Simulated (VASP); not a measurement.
# Ta3H in VASP: further runs

The runs below take Ta3H through single point, with LDA.

Everything below comes from runs of VASP 6.6.1. Logs are shortened: lines on timing, memory, paths and dates and some standing lists are left out, and cuts for length are marked.

### 1 The cell of the first run

The cell holds a slab with vacuum, 8 atoms: a = 4.600 Å, b = 4.600 Å, c = 22.402 Å, α = 90.00°, β = 90.00°, γ = 120.00°.

### 2 Single point, LDA

Input file INCAR:

```
SYSTEM = Ta3H
PREC = Accurate
ENCUT = 520
EDIFF = 1E-6
ISMEAR = 0
SIGMA = 0.1
LREAL = .False.
LASPH = .True.
NELM = 100
ALGO = Normal
ISIF = 2
LWAVE = .False.
LCHARG = .True.
LDIPOL = .True.
IDIPOL = 3
DIPOL = 0.5 0.5 0.319
GGA = CA
LELF = .True.
LVHAR = .True.
LVACPOTAV = .True.
NBANDS = 44
```

Input file KPOINTS:

```
regular mesh
0
Gamma
  6 6 1
  0 0 0
```

Input file POSCAR:

```
Ta3H
1.0
    4.6002247492      0.0000000000      0.0000000000
   -2.3001123746      3.9839114959      0.0000000000
    0.0000000000      0.0000000000     22.4017722044
Ta H
6 2
Direct
    0.6666666667      0.3333333333      0.1785573018
    0.3333333333      0.6666666667      0.2204743848
    0.0000000000      0.0000000000      0.2623914678
    0.6666666667      0.3333333333      0.3016814391
    0.3333333333      0.6666666667      0.3385386112
    0.0000000000      0.0000000000      0.3750494438
    0.2626846112      0.6666666667      0.4379908926
    0.4039820555      0.6666666667      0.4379908926
```

Potentials or basis: VASP PAW LDA potentials, release 64 (Ta_pv, H).

The run is started by

```
$ cat potpaw_LDA.64/Ta_pv/POTCAR potpaw_LDA.64/H/POTCAR > POTCAR
$ mpirun -np 1 vasp_std > vasp.out
```

OUTCAR:

```text
SYSTEM = Ta3H
   PREC = Accurate
   ENCUT = 520
   EDIFF = 1E-6
   ISMEAR = 0
   LREAL = .False.
   LASPH = .True.
   NELM = 100
   ISIF = 2
   GGA = CA

 ion  position               nearest neighbor table
   1  0.667  0.333  0.179-   4 2.76   2 2.82   2 2.82   2 2.82   3 3.25   3 3.25   3 3.25
   2  0.333  0.667  0.220-   5 2.64   1 2.82   3 2.82   1 2.82   3 2.82   3 2.82   1 2.82   4 3.22
                             4 3.22   4 3.22
   3  0.000  0.000  0.262-   6 2.52   4 2.80   4 2.80   4 2.80   2 2.82   2 2.82   2 2.82   5 3.16
                             5 3.16   5 3.16   1 3.25   1 3.25   1 3.25
   4  0.667  0.333  0.302-   1 2.76   5 2.78   5 2.78   5 2.78   3 2.80   3 2.80   3 2.80   6 3.12
                             6 3.12   6 3.12   2 3.22   2 3.22   2 3.22
   5  0.333  0.667  0.339-   2 2.64   6 2.78   6 2.78   6 2.78   4 2.78   4 2.78   4 2.78   3 3.16
                             3 3.16   3 3.16
   6  0.000  0.000  0.375-   3 2.52   5 2.78   5 2.78   5 2.78   4 3.12   4 3.12   4 3.12
   7  0.263  0.667  0.438-   8 0.65
   8  0.404  0.667  0.438-   7 0.65

  LATTYP: Found a hexagonal cell.
 ALAT       =     4.6002247492
 C/A-ratio  =     4.8697125523

  Lattice vectors:

 A1 = (   4.6002247492,   0.0000000000,   0.0000000000)
 A2 = (  -2.3001123746,   3.9839114959,   0.0000000000)
 A3 = (   0.0000000000,   0.0000000000,  22.4017722044)

Analysis of symmetry for initial positions (statically):
=====================================================================
 Subroutine PRICEL returns:
 Original cell was already a primitive cell.

 Routine SETGRP: Setting up the symmetry group for a
 hexagonal supercell.

 Subroutine GETGRP returns: Found  2 space group operations
 (whereof  2 operations were pure point group operations)
 out of a pool of 24 trial point group operations.

The static configuration has the point symmetry C_1h.

Analysis of symmetry for dynamics (positions and initial velocities):
=====================================================================
 Subroutine PRICEL returns:
 Original cell was already a primitive cell.

 Routine SETGRP: Setting up the symmetry group for a
 hexagonal supercell.

 Subroutine GETGRP returns: Found  2 space group operations
 (whereof  2 operations were pure point group operations)
 out of a pool of 24 trial point group operations.

The dynamic configuration has the point symmetry C_1h.

 Subroutine INISYM returns: Found  2 space group operations
 (whereof  2 operations are pure point group operations),
 and found     1 'primitive' translations

----------------------------------------------------------------------------------------

                                     Primitive cell

  volume of cell :     410.5548

  direct lattice vectors                    reciprocal lattice vectors
     4.600224749  0.000000000  0.000000000     0.217380683  0.125504796  0.000000000
    -2.300112375  3.983911496  0.000000000     0.000000000  0.251009592  0.000000000
     0.000000000  0.000000000 22.401772204     0.000000000  0.000000000  0.044639325

  length of vectors
     4.600224749  4.600224749 22.401772204     0.251009592  0.251009592  0.044639325

  position of ions in fractional coordinates (direct lattice)
     0.666666667  0.333333333  0.178557302
     0.333333333  0.666666667  0.220474385
     0.000000000  0.000000000  0.262391468
     0.666666667  0.333333333  0.301681439
     0.333333333  0.666666667  0.338538611
     0.000000000  0.000000000  0.375049444
     0.262684611  0.666666667  0.437990893
     0.403982056  0.666666667  0.437990893

  ion indices of the primitive-cell ions
   primitive index   ion index
                 1           1
                 2           2
                 3           3
                 4           4
                 5           5
                 6           6
                 7           7
                 8           8

----------------------------------------------------------------------------------------

 KPOINTS: regular mesh

Automatic generation of k-mesh.
 Grid dimensions read from file:
 generate k-points for:    6    6    1

 Generating k-lattice:

  Cartesian coordinates                     Fractional coordinates (reciprocal lattice)
     0.036230114  0.020917466  0.000000000     0.166666667  0.000000000  0.000000000
     0.000000000  0.041834932  0.000000000     0.000000000  0.166666667  0.000000000
     0.000000000  0.000000000  0.044639325     0.000000000  0.000000000  1.000000000

  Length of vectors
     0.041834932  0.041834932  0.044639325

  Shift w.r.t. Gamma in fractional coordinates (k-lattice)
     0.000000000  0.000000000  0.000000000

 Subroutine IBZKPT returns following result:
 ===========================================

 Found     13 irreducible k-points:

 Following reciprocal coordinates:
            Coordinates               Weight
  0.000000  0.000000  0.000000      1.000000
  0.166667  0.000000  0.000000      4.000000
  0.000000  0.166667  0.000000      2.000000
  0.333333  0.000000  0.000000      4.000000
  0.000000  0.333333  0.000000      2.000000
  0.500000  0.000000  0.000000      2.000000
  0.000000  0.500000  0.000000      1.000000
  0.166667  0.166667  0.000000      4.000000
 -0.333333  0.166667  0.000000      2.000000
  0.333333  0.166667  0.000000      4.000000
 -0.166667  0.500000  0.000000      4.000000
  0.500000  0.333333  0.000000      4.000000
  0.333333  0.333333  0.000000      2.000000
   k-points           NKPTS =     13   k-points in BZ     NKDIM =     13   number of bands    NBANDS=     44
   number of dos      NEDOS =    301   number of ions     NIONS =      8
   total plane-waves  NPLWV = 217728
   dimension x,y,z NGX =    36 NGY =   36 NGZ =  168
   dimension x,y,z NGXF=    72 NGYF=   72 NGZF=  336
   ions per type =               6   2
   NGX,Y,Z   is equivalent  to a cutoff of  13.01, 13.01, 12.47 a.u.
   NGXF,Y,Z  is equivalent  to a cutoff of  26.02, 26.02, 24.93 a.u.
 SYSTEM =  Ta3H
   PREC   = accura    normal or accurate (medium, high low for compatibility)
   ISTART =      0    job   : 0-new  1-cont  2-samecut
   ICHARG =      2    charge: 1-file 2-atom 10-const
   ISPIN  =      1    spin polarized calculation?
   LNONCOLLINEAR =      F non collinear calculations
   LSORBIT =      F    spin-orbit coupling
   LASPH  =      T    aspherical Exc in radial PAW
   ENCUT  =  520.0 eV  38.22 Ry    6.18 a.u.   8.55  8.55 41.65*2*pi/ulx,y,z
   NELM   =    100;   NELMIN=  2; NELMDL= -5     # of ELM steps
   EDIFF  = 0.1E-05   stopping-criterion for ELM
   LREAL  =      F    real-space projection
[... 7 lines left out ...]
   TEBEG  =    0.0;   TEEND  =   0.0 temperature during run
   PSTRESS=    0.0 pullay stress
   NELECT =      68.0000    total number of electrons
   NUPDOWN=      -1.0000    fix difference up-down
   EMIN   =  10.00;   EMAX   =-10.00  energy-range for DOS
   EFERMI =   0.00;   METHOD = LEGACY
   ISMEAR =     0;   SIGMA  =   0.10  broadening in eV -4-tet -1-fermi 0-gaus
   EFERMI_NEDOS =   21; number of points for ismear=-14 and -15
   IALGO  =     38    algorithm
   IMIX   =      4    mixing-type and parameters
     AMIX     =   0.40;   BMIX     =  1.00
     AMIX_MAG =   1.60;   BMIX_MAG =  1.00
  volume/ion in A,a.u.               =      51.32       346.32
  Fermi-wavevector in a.u.,A,eV,Ry     =   0.899057  1.698972 10.997647  0.808304
  Thomas-Fermi vector in A             =   2.021844
   LORBIT       =      0    0 simple, 1 ext, 2 COOP (PROOUT), +10 PAW based schemes
   GGA     = CA    functional components
   LHFCALC =     F    Hartree Fock is set to
   AEXX    =    0.0000 exact exchange contribution
   IVDW    =     0    specifies the selected vdW correction
   LEPSILON=     F    determine dielectric tensor
   LRPA    =     F    only Hartree local field effects (RPA)
 non-spin polarized calculation
 Gauss-broadening in eV      SIGMA  =   0.10
  energy-cutoff  :      520.00
  volume of cell :      410.55
 maximum number of plane-waves:     11105
 NGX is ok and might be reduce to    36

 dipolmoment           0.000000      0.000000      0.184726 electrons x Angstroem

 number of electron      68.0000007 magnetization

 dipolmoment           0.000000      0.000000     -0.057882 electrons x Angstroem

 Free energy of the ion-electron system (eV)
  ---------------------------------------------------
  ext. energy  EPLUGINS =         0.00000000
  ---------------------------------------------------
  free energy    TOTEN  =       -75.98498960 eV

  energy without entropy =      -75.95798497  energy(sigma->0) =      -75.97148729

 E-fermi :  -0.8478     XC(G=0):  -4.5193

 val. band max:       -0.8606562723   @ k =   0.3333   0.3333   0.0000
 cond. band min:      -0.7934005789   @ k =   0.5000   0.0000   0.0000
 fundamental gap:      0.0672556934
 Fermi energy:        -0.8478261354

 k-point     1 :       0.0000    0.0000    0.0000
  band No.  band energies     occupation
      1     -35.3317      2.00000
      2     -35.2502      2.00000
      3     -35.0572      2.00000
      4     -35.0545      2.00000
      5     -34.9125      2.00000
      6     -34.9118      2.00000
[... 36 lines left out ...]
     43       1.5804      0.00000
     44       2.3168      0.00000

 k-point     2 :       0.1667    0.0000    0.0000
  band No.  band energies     occupation
      1     -35.3480      2.00000
      2     -35.2661      2.00000
      3     -35.1258      2.00000
      4     -35.0813      2.00000
      5     -34.9969      2.00000
      6     -34.9684      2.00000
[... 36 lines left out ...]
     43       1.5592      0.00000
     44       2.4022      0.00000

 k-point     3 :       0.0000    0.1667    0.0000
  band No.  band energies     occupation
      1     -35.3481      2.00000
      2     -35.2661      2.00000
      3     -35.1242      2.00000
      4     -35.0831      2.00000
      5     -34.9951      2.00000
      6     -34.9695      2.00000
[... 459 lines left out ...]
     43       1.3180      0.00000
     44       2.1751      0.00000

 k-point    13 :       0.3333    0.3333    0.0000
  band No.  band energies     occupation
      1     -35.4055      2.00000
      2     -35.3588      2.00000
      3     -35.1164      2.00000
      4     -35.0895      2.00000
      5     -35.0181      2.00000
      6     -35.0080      2.00000
[... 36 lines left out ...]
     43       1.0597      0.00000
     44       1.6537      0.00000

------------------------ aborting loop because EDIFF is reached ----------------------------------------

  FORCE on cell =-STRESS in cart. coord.  units (eV):
  Direction    XX          YY          ZZ          XY          YZ          ZX
  --------------------------------------------------------------------------------------
  -------------------------------------------------------------------------------------
  Total        0.7505352     -3.9011828     -2.8131153      0.0000000     -0.0680497      0.0000000
  in kB        2.9289404    -15.2242452    -10.9780957      0.0000000     -0.2655619      0.0000000
  external PRESSURE =      -7.7578002 kB  Pullay stress =       0.0000000 kB

 VOLUME and BASIS-vectors are now :
 -----------------------------------------------------------------------------
  energy-cutoff  :      520.00
  volume of cell :      410.55
      direct lattice vectors                 reciprocal lattice vectors
     4.600224749  0.000000000  0.000000000     0.217380683  0.125504796  0.000000000
    -2.300112375  3.983911496  0.000000000     0.000000000  0.251009592  0.000000000
     0.000000000  0.000000000 22.401772204     0.000000000  0.000000000  0.044639325

 POSITION                                       TOTAL-FORCE (eV/Angst)
 -----------------------------------------------------------------------------------
      2.30011      1.32797      4.00000         0.000000      0.015918      1.922460
     -0.00000      2.65594      4.93902         0.000000     -0.007590     -0.764841
      0.00000      0.00000      5.87803         0.000000     -0.004134     -1.689692
      2.30011      1.32797      6.75820        -0.000000     -0.022692      0.185479
     -0.00000      2.65594      7.58386         0.000000      0.061052      0.784627
      0.00000      0.00000      8.40177        -0.000000     -0.026934     -0.250079
     -0.32500      2.65594      9.81177        -7.135013     -0.007810     -0.093977
      0.32500      2.65594      9.81177         7.135013     -0.007810     -0.093977
 -----------------------------------------------------------------------------------
    total drift:                               -0.000000      0.000020      0.002343

  FREE ENERGIE OF THE ION-ELECTRON SYSTEM (eV)
  ---------------------------------------------------
  free  energy   TOTEN  =       -75.9849895973 eV

  energy  without entropy=      -75.9579849742  energy(sigma->0) =      -75.97148729

 vacuum level on the upper side and lower side of the slab         2.280         2.856
```

Run time: 5.2 min. Hardware: 1 thread of Intel Xeon 6975P-C (Granite Rapids), shared host; peak memory 0.47 GiB.

What came out:

```yaml
Free_energy: -75.9850 eV
Largest_force: 7.136 eV/Å
Band_gap_on_the_k_mesh: zero (bands 34 and 35 overlap by 0.09 eV)
```

Forces in eV/Å, atoms in the order of the input:
```
Ta   0.000  0.016  1.922
Ta   0.000 -0.008 -0.765
Ta   0.000 -0.004 -1.690
Ta   0.000 -0.023  0.185
Ta   0.000  0.061  0.785
Ta   0.000 -0.027 -0.250
H   -7.135 -0.008 -0.094
H    7.135 -0.008 -0.094
```

Caveat: spin-orbit coupling is left out, which moves the levels of the heavy elements.

[end of part 1 of 2]

The gap in the log of VASP goes by the Fermi energy; the results here count the filled bands.